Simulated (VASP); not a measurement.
# BaRu3 (Fm-3m) in VASP: notebook

Runs on BaRu3. Level: PBE. Tasks: single point.

Everything below comes from runs of VASP 6.6.1. Logs are shortened: lines on timing, memory, paths and dates and some standing lists are left out, and cuts for length are marked.

### 1 The cell of the first run

It takes space group Fm-3m (No. 225, cubic). Conventional cell: a = 6.627 Å, b = 6.627 Å, c = 6.627 Å, α = 90.00°, β = 90.00°, γ = 90.00°. Ba (site symmetry m-3m) has 14 Ru at 2.87 to 3.31 Å within 3.8 Å. Ru (site symmetry -43m) has 10 Ru at 2.87 to 3.31 Å and 4 Ba at 2.87 Å within 3.8 Å. Ru (site symmetry m-3m) has 8 Ru at 2.87 Å and 6 Ba at 3.31 Å within 3.8 Å.

The cell was generated, and may not be a known phase.

### 2 Single point, PBE, collinear spin, ferromagnetic start

INCAR

```
PREC = Accurate
ENCUT = 520
EDIFF = 1E-6
ISMEAR = 0
SIGMA = 0.1
LREAL = False
LASPH = True
NELM = 150
ALGO = Normal
ISIF = 2
LWAVE = False
LCHARG = False
ISPIN = 2
MAGMOM = 0 1.19 1.19 1.23
LORBIT = 11
LMAXMIX = 4
GGA = PE
NBANDS = 38
```

KPOINTS

```
Automatic mesh
0
Gamma
  12 12 12
```

POSCAR

```
BaRu3
1.0
    0.0000000000      3.3134396274      3.3134396274
    3.3134396274      0.0000000000      3.3134396274
    3.3134396274      3.3134396274      0.0000000000
Ba Ru
1 3
Direct
    0.0000000000      0.0000000000      0.0000000000
    0.7500000000      0.7500000000      0.7500000000
    0.2500000000      0.2500000000      0.2500000000
    0.5000000000      0.5000000000      0.5000000000
```

Potentials or basis: VASP PAW PBE potentials, release 64 (Ba_sv, Ru_pv).

Command:

```sh
$ cat potpaw_PBE.64/Ba_sv/POTCAR potpaw_PBE.64/Ru_pv/POTCAR > POTCAR
$ mpirun -np 1 vasp_std > vasp.out
```

OUTCAR:

```text
PREC = Accurate
   ENCUT = 520
   EDIFF = 1E-6
   ISMEAR = 0
   LREAL = False
   LASPH = True
   NELM = 150
   ISIF = 2
   ISPIN = 2
   LORBIT = 11
   GGA = PE

 ion  position               nearest neighbor table
   1  0.000  0.000  0.000-   2 2.87   2 2.87   2 2.87   2 2.87   3 2.87   3 2.87   3 2.87   3 2.87
                             4 3.31   4 3.31   4 3.31   4 3.31   4 3.31   4 3.31
   2  0.750  0.750  0.750-   4 2.87   4 2.87   4 2.87   1 2.87   4 2.87   1 2.87   1 2.87   1 2.87
                             3 3.31   3 3.31   3 3.31   3 3.31   3 3.31   3 3.31
   3  0.250  0.250  0.250-   1 2.87   1 2.87   1 2.87   1 2.87   4 2.87   4 2.87   4 2.87   4 2.87
                             2 3.31   2 3.31   2 3.31   2 3.31   2 3.31   2 3.31
   4  0.500  0.500  0.500-   3 2.87   3 2.87   3 2.87   2 2.87   3 2.87   2 2.87   2 2.87   2 2.87
                             1 3.31   1 3.31   1 3.31   1 3.31   1 3.31   1 3.31

  LATTYP: Found a face centered cubic cell.
 ALAT       =     6.6268792548

  Lattice vectors:

 A1 = (   0.0000000000,   3.3134396274,   3.3134396274)
 A2 = (   3.3134396274,   0.0000000000,   3.3134396274)
 A3 = (   3.3134396274,   3.3134396274,   0.0000000000)

Analysis of symmetry for initial positions (statically):
=====================================================================
 Subroutine PRICEL returns:
 Original cell was already a primitive cell.

 Routine SETGRP: Setting up the symmetry group for a
 face centered cubic supercell.

 Subroutine GETGRP returns: Found 48 space group operations
 (whereof 48 operations were pure point group operations)
 out of a pool of 48 trial point group operations.

The static configuration has the point symmetry O_h .

Analysis of symmetry for dynamics (positions and initial velocities):
=====================================================================
 Subroutine PRICEL returns:
 Original cell was already a primitive cell.

 Routine SETGRP: Setting up the symmetry group for a
 face centered cubic supercell.

 Subroutine GETGRP returns: Found 48 space group operations
 (whereof 48 operations were pure point group operations)
 out of a pool of 48 trial point group operations.

The dynamic configuration has the point symmetry O_h .

Analysis of structural, dynamic, and magnetic symmetry:
=====================================================================
 Subroutine PRICEL returns:
 Original cell was already a primitive cell.

 Routine SETGRP: Setting up the symmetry group for a
 face centered cubic supercell.

 Subroutine GETGRP returns: Found 48 space group operations
 (whereof 48 operations were pure point group operations)
 out of a pool of 48 trial point group operations.

The overall configuration has the point symmetry O_h .

 Subroutine INISYM returns: Found 48 space group operations
 (whereof 48 operations are pure point group operations),
 and found     1 'primitive' translations

----------------------------------------------------------------------------------------

                                     Primitive cell

  volume of cell :      72.7557

  direct lattice vectors                    reciprocal lattice vectors
     0.000000000  3.313439627  3.313439627    -0.150900592  0.150900592  0.150900592
     3.313439627  0.000000000  3.313439627     0.150900592 -0.150900592  0.150900592
     3.313439627  3.313439627  0.000000000     0.150900592  0.150900592 -0.150900592

  length of vectors
     4.685911259  4.685911259  4.685911259     0.261367492  0.261367492  0.261367492

  position of ions in fractional coordinates (direct lattice)
     0.000000000  0.000000000  0.000000000
     0.750000000  0.750000000  0.750000000
     0.250000000  0.250000000  0.250000000
     0.500000000  0.500000000  0.500000000

  ion indices of the primitive-cell ions
   primitive index   ion index
                 1           1
                 2           2
                 3           3
                 4           4

----------------------------------------------------------------------------------------

 KPOINTS: Automatic mesh

Automatic generation of k-mesh.
 Grid dimensions read from file:
 generate k-points for:   12   12   12

 Generating k-lattice:

  Cartesian coordinates                     Fractional coordinates (reciprocal lattice)
    -0.012575049  0.012575049  0.012575049     0.083333333  0.000000000  0.000000000
     0.012575049 -0.012575049  0.012575049     0.000000000  0.083333333  0.000000000
     0.012575049  0.012575049 -0.012575049     0.000000000  0.000000000  0.083333333

  Length of vectors
     0.021780624  0.021780624  0.021780624

  Shift w.r.t. Gamma in fractional coordinates (k-lattice)
     0.000000000  0.000000000  0.000000000

 Subroutine IBZKPT returns following result:
 ===========================================

 Found     72 irreducible k-points:

 Following reciprocal coordinates:
            Coordinates               Weight
  0.000000  0.000000  0.000000      1.000000
  0.083333  0.000000  0.000000      8.000000
  0.166667  0.000000  0.000000      8.000000
  0.250000  0.000000  0.000000      8.000000
  0.333333  0.000000  0.000000      8.000000
  0.416667  0.000000  0.000000      8.000000
[... 16 lines left out ...]
  0.500000  0.166667  0.000000     24.000000
 -0.416667  0.166667  0.000000     24.000000
 [... further k-points ...]
   k-points           NKPTS =     72   k-points in BZ     NKDIM =     72   number of bands    NBANDS=     38
   number of dos      NEDOS =    301   number of ions     NIONS =      4
   total plane-waves  NPLWV =  46656
   dimension x,y,z NGX =    36 NGY =   36 NGZ =   36
   dimension x,y,z NGXF=    72 NGYF=   72 NGZF=   72
   ions per type =               1   3
   NGX,Y,Z   is equivalent  to a cutoff of  12.77, 12.77, 12.77 a.u.
   NGXF,Y,Z  is equivalent  to a cutoff of  25.54, 25.54, 25.54 a.u.
 SYSTEM =  unknown system
   PREC   = accura    normal or accurate (medium, high low for compatibility)
   ISTART =      0    job   : 0-new  1-cont  2-samecut
   ICHARG =      2    charge: 1-file 2-atom 10-const
   ISPIN  =      2    spin polarized calculation?
   LNONCOLLINEAR =      F non collinear calculations
   LSORBIT =      F    spin-orbit coupling
   LASPH  =      T    aspherical Exc in radial PAW
   ENCUT  =  520.0 eV  38.22 Ry    6.18 a.u.   8.71  8.71  8.71*2*pi/ulx,y,z
   NELM   =    150;   NELMIN=  2; NELMDL= -5     # of ELM steps
   EDIFF  = 0.1E-05   stopping-criterion for ELM
   LREAL  =      F    real-space projection
   EDIFFG = 0.1E-04   stopping-criterion for IOM
   NSW    =      0    number of steps for IOM
   IBRION =     -1    ionic relax: 0-MD 1-quasi-New 2-CG
   NFREE  =      0    steps in history (QN), initial steepest desc. (CG)
   ISIF   =      2    stress and relaxation
   ISYM   =      2    0-nonsym 1-usesym 2-fastsym
   POTIM  = 0.5000    time-step for ionic-motion
   TEBEG  =    0.0;   TEEND  =   0.0 temperature during run
   PSTRESS=    0.0 pullay stress
   NELECT =      52.0000    total number of electrons
   NUPDOWN=      -1.0000    fix difference up-down
   EMIN   =  10.00;   EMAX   =-10.00  energy-range for DOS
   EFERMI =   0.00;   METHOD = LEGACY
   ISMEAR =     0;   SIGMA  =   0.10  broadening in eV -4-tet -1-fermi 0-gaus
   EFERMI_NEDOS =   21; number of points for ismear=-14 and -15
   IALGO  =     38    algorithm
   IMIX   =      4    mixing-type and parameters
     AMIX     =   0.40;   BMIX     =  1.00
     AMIX_MAG =   1.60;   BMIX_MAG =  1.00
  volume/ion in A,a.u.               =      18.19       122.74
  Fermi-wavevector in a.u.,A,eV,Ry     =   1.463705  2.766001 29.149561  2.142432
  Thomas-Fermi vector in A             =   2.579768
   LORBIT       =     11    0 simple, 1 ext, 2 COOP (PROOUT), +10 PAW based schemes
   GGA     = PE    functional components
   LHFCALC =     F    Hartree Fock is set to
   AEXX    =    0.0000 exact exchange contribution
   IVDW    =     0    specifies the selected vdW correction
   LEPSILON=     F    determine dielectric tensor
   LRPA    =     F    only Hartree local field effects (RPA)
 spin polarized calculation
 Gauss-broadening in eV      SIGMA  =   0.10
  energy-cutoff  :      520.00
  volume of cell :       72.76
 maximum number of plane-waves:      1980
   NGX = 17   NGY = 17   NGZ = 17

 number of electron      51.9999984 magnetization       2.7501389

 Free energy of the ion-electron system (eV)
  ---------------------------------------------------
  ext. energy  EPLUGINS =         0.00000000
  ---------------------------------------------------
  free energy    TOTEN  =       -24.75038877 eV

  energy without entropy =      -24.72342739  energy(sigma->0) =      -24.73690808

 E-fermi :   8.4129     XC(G=0): -12.3927

 val. band max:        8.4120611271   @ k =  -0.2500   0.1667   0.0000
 cond. band min:       8.4130171038   @ k =   0.4167   0.1667   0.0000
 fundamental gap:      0.0009559767
 Fermi energy:         8.4129173756

 spin component 1

 k-point     1 :       0.0000    0.0000    0.0000
  band No.  band energies     occupation
      1     -34.4053      1.00000
      2     -34.4053      1.00000
      3     -34.4053      1.00000
      4     -34.2264      1.00000
      5     -34.2264      1.00000
      6     -34.2264      1.00000
[... 30 lines left out ...]
     37      15.8077      0.00000
     38      15.8077      0.00000
[... 941 lines left out ...]
     37      17.5614      0.00000
     38      17.6638      0.00000

 [... further k-points ...]

 spin component 2

 k-point     1 :       0.0000    0.0000    0.0000
  band No.  band energies     occupation
      1     -33.6818      1.00000
      2     -33.6818      1.00000
      3     -33.6818      1.00000
      4     -33.5108      1.00000
      5     -33.5108      1.00000
      6     -33.5108      1.00000
[... 30 lines left out ...]
     37      15.9828      0.00000
     38      15.9828      0.00000
[... 941 lines left out ...]
     37      17.7657      0.00000
     38      17.8594      0.00000

 [... further k-points ...]
[... 5 lines left out ...]
  --------------------------------------------------------------------------------------
  -------------------------------------------------------------------------------------
  Total        1.5467669      1.5467669      1.5467669     -0.0000000      0.0000000      0.0000000
  in kB       34.0618525     34.0618525     34.0618525     -0.0000000      0.0000000      0.0000000
  external PRESSURE =      34.0618525 kB  Pullay stress =       0.0000000 kB

 VOLUME and BASIS-vectors are now :
 -----------------------------------------------------------------------------
  energy-cutoff  :      520.00
  volume of cell :       72.76
      direct lattice vectors                 reciprocal lattice vectors
     0.000000000  3.313439627  3.313439627    -0.150900592  0.150900592  0.150900592
     3.313439627  0.000000000  3.313439627     0.150900592 -0.150900592  0.150900592
     3.313439627  3.313439627  0.000000000     0.150900592  0.150900592 -0.150900592

 POSITION                                       TOTAL-FORCE (eV/Angst)
 -----------------------------------------------------------------------------------
      0.00000      0.00000      0.00000         0.000000     -0.000000      0.000000
      4.97016      4.97016      4.97016        -0.000000      0.000000     -0.000000
      1.65672      1.65672      1.65672        -0.000000     -0.000000     -0.000000
      3.31344      3.31344      3.31344         0.000000     -0.000000      0.000000
 -----------------------------------------------------------------------------------
    total drift:                                0.000000      0.000000      0.000000

  FREE ENERGIE OF THE ION-ELECTRON SYSTEM (eV)
  ---------------------------------------------------
  free  energy   TOTEN  =       -24.7503887664 eV

  energy  without entropy=      -24.7234273856  energy(sigma->0) =      -24.73690808

 total charge

# of ion       s       p       d       tot
------------------------------------------
    1        2.091   5.462   0.951   8.503
    2        0.323   6.117   6.108  12.548
    3        0.323   6.117   6.108  12.548
    4        0.330   6.176   5.903  12.409
--------------------------------------------------
tot          3.067  23.872  19.069  46.008

 magnetization (x)

# of ion       s       p       d       tot
------------------------------------------
    1       -0.002   0.002  -0.033  -0.033
    2       -0.000  -0.002   0.926   0.923
    3       -0.000  -0.002   0.926   0.923
    4       -0.004  -0.007   0.936   0.925
--------------------------------------------------
tot         -0.007  -0.009   2.755   2.738
```

It took 3.9 min on 1 thread of Intel Xeon 6975P-C (Granite Rapids), shared host; peak memory 0.43 GiB.

Results:

```yaml
Free_energy: -24.7504 eV
Pressure: 3.4 GPa
Net_moment: 2.75 μB per cell
Site_moments: Ba -0.03; Ru +0.92, +0.93 (each value once) μB
Valence_electrons_inside_the_program's_atomic_spheres: Ba 8.50; Ru 12.55, 12.41 (each value once)
```

Caveat: the cell stands under pressure; spin-orbit coupling is left out, which moves the levels of the heavy elements.

[end of part 1 of 2]
